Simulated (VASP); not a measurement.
# SiC (P6_3mc) in VASP: single point with PBE+D3(BJ)

Aim: the single point of SiC with PBE+D3(BJ).

Everything below comes from runs of VASP 6.6.1. Logs are shortened: lines on timing, memory, paths and dates and some standing lists are left out, and cuts for length are marked.

## Step 1: The cell of the first run

The structure is hexagonal, space group P6_3mc (No. 186). The conventional cell has a = 3.080 Å, b = 3.080 Å, c = 5.050 Å, α = 90.00°, β = 90.00°, γ = 120.00°. Within 2.5 Å of Si (site symmetry 3m) lie 4 C at 1.88 to 1.90 Å. Within 2.5 Å of C (site symmetry 3m) lie 4 Si at 1.88 to 1.90 Å.

## Step 2: Single point, PBE+D3(BJ)

Input file INCAR:

```
ALGO = Normal
EDIFF = 1E-6
ENCUT = 600
GGA = PE
GGA_COMPAT = False
ISIF = 2
ISMEAR = 0
IVDW = 12
LASPH = True
LCHARG = True
LELF = True
LREAL = False
LVHAR = True
LWAVE = False
NBANDS = 16
NELM = 120
PREC = Accurate
SIGMA = 0.1
```

Input file KPOINTS:

```
k-points
0
Gamma
  6 6 4
```

Input file POSCAR:

```
SiC
1.0
    3.0800000000      0.0000000000      0.0000000000
   -1.5400000000      2.6673582000      0.0000000000
    0.0000000000      0.0000000000      5.0500000000
Si C
2 2
Direct
    0.3333333000      0.6666667000      0.0000000000
    0.6666667000      0.3333333000      0.5000000000
    0.3333333000      0.6666667000      0.3770000000
    0.6666667000      0.3333333000      0.8770000000
```

Potentials or basis: VASP PAW PBE potentials, release 64 (Si, C).

On the command line:

```sh
cat potpaw_PBE.64/Si/POTCAR potpaw_PBE.64/C/POTCAR > POTCAR
mpirun -np 1 vasp_std > vasp.out
```

OUTCAR:

```text
EDIFF = 1E-6
   ENCUT = 600
   GGA = PE
   ISIF = 2
   ISMEAR = 0
   IVDW = 12
   LASPH = True
   LREAL = False
   NELM = 120
   PREC = Accurate
 IVDW          = 12

 ion  position               nearest neighbor table
   1  0.333  0.667  0.000-   4 1.88   4 1.88   4 1.88   3 1.90   2 3.09   2 3.09   2 3.09   2 3.09
                             2 3.09   2 3.09
   2  0.667  0.333  0.500-   3 1.88   3 1.88   3 1.88   4 1.90   1 3.09   1 3.09   1 3.09   1 3.09
                             1 3.09   1 3.09
   3  0.333  0.667  0.377-   2 1.88   2 1.88   2 1.88   1 1.90
   4  0.667  0.333  0.877-   1 1.88   1 1.88   1 1.88   2 1.90

  LATTYP: Found a hexagonal cell.
 ALAT       =     3.0800000000
 C/A-ratio  =     1.6396103896

  Lattice vectors:

 A1 = (   3.0800000000,   0.0000000000,   0.0000000000)
 A2 = (  -1.5400000000,   2.6673582000,   0.0000000000)
 A3 = (   0.0000000000,   0.0000000000,   5.0500000000)

Analysis of symmetry for initial positions (statically):
=====================================================================
 Subroutine PRICEL returns:
 Original cell was already a primitive cell.

 Routine SETGRP: Setting up the symmetry group for a
 hexagonal supercell.

 Subroutine GETGRP returns: Found 12 space group operations
 (whereof  6 operations were pure point group operations)
 out of a pool of 24 trial point group operations.

The static configuration has the point symmetry C_3v.
 The point group associated with its full space group is C_6v.

Analysis of symmetry for dynamics (positions and initial velocities):
=====================================================================
 Subroutine PRICEL returns:
 Original cell was already a primitive cell.

 Routine SETGRP: Setting up the symmetry group for a
 hexagonal supercell.

 Subroutine GETGRP returns: Found 12 space group operations
 (whereof  6 operations were pure point group operations)
 out of a pool of 24 trial point group operations.

The dynamic configuration has the point symmetry C_3v.
 The point group associated with its full space group is C_6v.

 Subroutine INISYM returns: Found 12 space group operations
 (whereof  6 operations are pure point group operations),
 and found     1 'primitive' translations

----------------------------------------------------------------------------------------

                                     Primitive cell

  volume of cell :      41.4881

  direct lattice vectors                    reciprocal lattice vectors
     3.080000000  0.000000000  0.000000000     0.324675325  0.187451389  0.000000000
    -1.540000000  2.667358200  0.000000000     0.000000000  0.374902778  0.000000000
     0.000000000  0.000000000  5.050000000     0.000000000  0.000000000  0.198019802

  length of vectors
     3.080000000  3.079999962  5.050000000     0.374902774  0.374902778  0.198019802

  position of ions in fractional coordinates (direct lattice)
     0.333333300  0.666666700  0.000000000
     0.666666700  0.333333300  0.500000000
     0.333333300  0.666666700  0.377000000
     0.666666700  0.333333300  0.877000000

  ion indices of the primitive-cell ions
   primitive index   ion index
                 1           1
                 2           2
                 3           3
                 4           4

----------------------------------------------------------------------------------------

 KPOINTS: k-points

Automatic generation of k-mesh.
 Grid dimensions read from file:
 generate k-points for:    6    6    4

 Generating k-lattice:

  Cartesian coordinates                     Fractional coordinates (reciprocal lattice)
     0.054112554  0.031241898  0.000000000     0.166666667  0.000000000  0.000000000
     0.000000000  0.062483796  0.000000000     0.000000000  0.166666667  0.000000000
     0.000000000  0.000000000  0.049504950     0.000000000  0.000000000  0.250000000

  Length of vectors
     0.062483796  0.062483796  0.049504950

  Shift w.r.t. Gamma in fractional coordinates (k-lattice)
     0.000000000  0.000000000  0.000000000

 Subroutine IBZKPT returns following result:
 ===========================================

 Found     21 irreducible k-points:

 Following reciprocal coordinates:
            Coordinates               Weight
  0.000000  0.000000  0.000000      1.000000
  0.166667  0.000000  0.000000      6.000000
  0.333333  0.000000  0.000000      6.000000
  0.500000  0.000000  0.000000      3.000000
  0.166667  0.166667  0.000000      6.000000
  0.333333  0.166667  0.000000     12.000000
[... 13 lines left out ...]
  0.333333  0.166667  0.500000     12.000000
  0.333333  0.333333  0.500000      2.000000
   k-points           NKPTS =     21   k-points in BZ     NKDIM =     21   number of bands    NBANDS=     16
   number of dos      NEDOS =    301   number of ions     NIONS =      4
   total plane-waves  NPLWV =  31360
   dimension x,y,z NGX =    28 NGY =   28 NGZ =   40
   dimension x,y,z NGXF=    56 NGYF=   56 NGZF=   80
   ions per type =               2   2
   NGX,Y,Z   is equivalent  to a cutoff of  15.11, 15.11, 13.17 a.u.
   NGXF,Y,Z  is equivalent  to a cutoff of  30.23, 30.23, 26.34 a.u.
 SYSTEM =  unknown system
   PREC   = accura    normal or accurate (medium, high low for compatibility)
   ISTART =      0    job   : 0-new  1-cont  2-samecut
   ICHARG =      2    charge: 1-file 2-atom 10-const
   ISPIN  =      1    spin polarized calculation?
   LNONCOLLINEAR =      F non collinear calculations
   LSORBIT =      F    spin-orbit coupling
   LASPH  =      T    aspherical Exc in radial PAW
   ENCUT  =  600.0 eV  44.10 Ry    6.64 a.u.   6.15  6.15 10.09*2*pi/ulx,y,z
   NELM   =    120;   NELMIN=  2; NELMDL= -5     # of ELM steps
   EDIFF  = 0.1E-05   stopping-criterion for ELM
   LREAL  =      F    real-space projection
   EDIFFG = 0.1E-04   stopping-criterion for IOM
   NSW    =      0    number of steps for IOM
   IBRION =     -1    ionic relax: 0-MD 1-quasi-New 2-CG
   NFREE  =      0    steps in history (QN), initial steepest desc. (CG)
   ISIF   =      2    stress and relaxation
   ISYM   =      2    0-nonsym 1-usesym 2-fastsym
   POTIM  = 0.5000    time-step for ionic-motion
   TEBEG  =    0.0;   TEEND  =   0.0 temperature during run
   PSTRESS=    0.0 pullay stress
   NELECT =      16.0000    total number of electrons
   NUPDOWN=      -1.0000    fix difference up-down
   EMIN   =  10.00;   EMAX   =-10.00  energy-range for DOS
   EFERMI =   0.00;   METHOD = LEGACY
   ISMEAR =     0;   SIGMA  =   0.10  broadening in eV -4-tet -1-fermi 0-gaus
   EFERMI_NEDOS =   21; number of points for ismear=-14 and -15
   IALGO  =     38    algorithm
   IMIX   =      4    mixing-type and parameters
     AMIX     =   0.40;   BMIX     =  1.00
     AMIX_MAG =   1.60;   BMIX_MAG =  1.00
  volume/ion in A,a.u.               =      10.37        69.99
  Fermi-wavevector in a.u.,A,eV,Ry     =   1.191627  2.251849 19.319933  1.419975
  Thomas-Fermi vector in A             =   2.327684
   LORBIT       =      0    0 simple, 1 ext, 2 COOP (PROOUT), +10 PAW based schemes
   GGA     = PE    functional components
   LHFCALC =     F    Hartree Fock is set to
   AEXX    =    0.0000 exact exchange contribution
   IVDW    =    12    specifies the selected vdW correction
   LEPSILON=     F    determine dielectric tensor
   LRPA    =     F    only Hartree local field effects (RPA)
 non-spin polarized calculation
 Gauss-broadening in eV      SIGMA  =   0.10
  energy-cutoff  :      600.00
  volume of cell :       41.49
 maximum number of plane-waves:      1404
 NGX is ok and might be reduce to    28

 number of electron      16.0000001 magnetization

 Free energy of the ion-electron system (eV)
  ---------------------------------------------------
  ext. energy  EPLUGINS =         0.00000000
  ---------------------------------------------------
  free energy    TOTEN  =       -30.09777280 eV

  energy without entropy =      -30.09777280  energy(sigma->0) =      -30.09777280

 E-fermi :   8.6292     XC(G=0): -11.3358

 val. band max:        8.2117810417   @ k =   0.0000   0.0000   0.0000
 cond. band min:      10.5352533068   @ k =   0.3333   0.3333   0.0000
 fundamental gap:      2.3234722651
 Fermi energy:         8.6291528842

 k-point     1 :       0.0000    0.0000    0.0000
  band No.  band energies     occupation
      1      -7.3186      2.00000
      2      -3.7634      2.00000
      3      -0.4318      2.00000
      4       6.8959      2.00000
      5       6.8959      2.00000
      6       8.1551      2.00000
[... 8 lines left out ...]
     15      17.1461      0.00000
     16      19.5653      0.00000

 k-point     2 :       0.1667    0.0000    0.0000
  band No.  band energies     occupation
      1      -6.8409      2.00000
      2      -3.3618      2.00000
      3       0.0019      2.00000
      4       4.7294      2.00000
      5       6.2111      2.00000
      6       6.6385      2.00000
[... 8 lines left out ...]
     15      17.7567      0.00000
     16      18.1115      0.00000

 k-point     3 :       0.3333    0.0000    0.0000
  band No.  band energies     occupation
      1      -5.4761      2.00000
      2      -2.4082      2.00000
      3       0.8067      2.00000
      4       2.0255      2.00000
      5       3.8516      2.00000
      6       5.2688      2.00000
[... 8 lines left out ...]
     15      19.1114      0.00000
     16      20.2404      0.00000

 k-point     4 :       0.5000    0.0000    0.0000
  band No.  band energies     occupation
      1      -4.0077      2.00000
      2      -2.5437      2.00000
      3       0.4637      2.00000
      4       1.9362      2.00000
      5       2.8256      2.00000
      6       4.8999      2.00000
[... 8 lines left out ...]
     15      18.5326      0.00000
     16      20.7011      0.00000
[... 267 lines left out ...]
 k-point    19 :       0.1667    0.1667    0.5000
  band No.  band energies     occupation
      1      -4.7750      2.00000
      2      -4.7750      2.00000
      3       2.8684      2.00000
      4       2.8684      2.00000
      5       5.2236      2.00000
      6       5.2236      2.00000
[... 8 lines left out ...]
     15      18.4817      0.00000
     16      18.4817      0.00000

 k-point    20 :       0.3333    0.1667    0.5000
  band No.  band energies     occupation
      1      -3.3046      2.00000
      2      -3.3046      2.00000
      3       0.7377      2.00000
      4       0.7377      2.00000
      5       4.1325      2.00000
      6       4.1325      2.00000
[... 8 lines left out ...]
     15      19.8874      0.00000
     16      19.8874      0.00000

 k-point    21 :       0.3333    0.3333    0.5000
  band No.  band energies     occupation
      1      -2.5390      2.00000
      2      -2.5390      2.00000
      3       0.4820      2.00000
      4       0.4820      2.00000
      5       2.5972      2.00000
      6       2.5972      2.00000
[... 8 lines left out ...]
     15      19.8460      0.00000
     16      19.8460      0.00000

------------------------ aborting loop because EDIFF is reached ----------------------------------------

 Edisp (eV)   -1.19945

 E8    (eV) :    -0.4502

  FORCE on cell =-STRESS in cart. coord.  units (eV):
  Direction    XX          YY          ZZ          XY          YZ          ZX
  --------------------------------------------------------------------------------------
  -------------------------------------------------------------------------------------
  Total      -0.51728    -0.51728    -0.59403     0.00000     0.00000     0.00000
  in kB     -19.97626   -19.97626   -22.94022     0.00000     0.00000     0.00000
  external pressure =      -20.96 kB  Pullay stress =        0.00 kB

 VOLUME and BASIS-vectors are now :
 -----------------------------------------------------------------------------
  energy-cutoff  :      600.00
  volume of cell :       41.49
      direct lattice vectors                 reciprocal lattice vectors
     3.080000000  0.000000000  0.000000000     0.324675325  0.187451389  0.000000000
    -1.540000000  2.667358200  0.000000000     0.000000000  0.374902778  0.000000000
     0.000000000  0.000000000  5.050000000     0.000000000  0.000000000  0.198019802

 POSITION                                       TOTAL-FORCE (eV/Angst)
 -----------------------------------------------------------------------------------
     -0.00000      1.77824      0.00000         0.000000     -0.000000      0.090403
      1.54000      0.88912      2.52500        -0.000000      0.000000      0.090403
     -0.00000      1.77824      1.90385         0.000000      0.000000     -0.090403
      1.54000      0.88912      4.42885        -0.000000     -0.000000     -0.090403
 -----------------------------------------------------------------------------------
    total drift:                               -0.000043      0.000025     -0.000183

  FREE ENERGIE OF THE ION-ELECTRON SYSTEM (eV)
  ---------------------------------------------------
  free  energy   TOTEN  =       -31.2972196163 eV

  energy  without entropy=      -31.2972196162  energy(sigma->0) =      -31.29721962
```

Wall time 19 s (1 thread of Intel Xeon 8481C, shared host); peak memory 0.18 GiB.

What came out:

* Free energy: -31.2972 eV
* Pressure: -2.1 GPa
* Largest force: 0.090 eV/Å
* Band gap on the k mesh: 2.32 eV (least direct gap 3.97 eV)
* Dispersion energy per atom: -0.300 eV

Forces on the atoms (eV/Å):
```
Si   0.000  0.000  0.090
Si   0.000  0.000  0.090
C    0.000  0.000 -0.090
C    0.000  0.000 -0.090
```

A k mesh can miss the band edges.
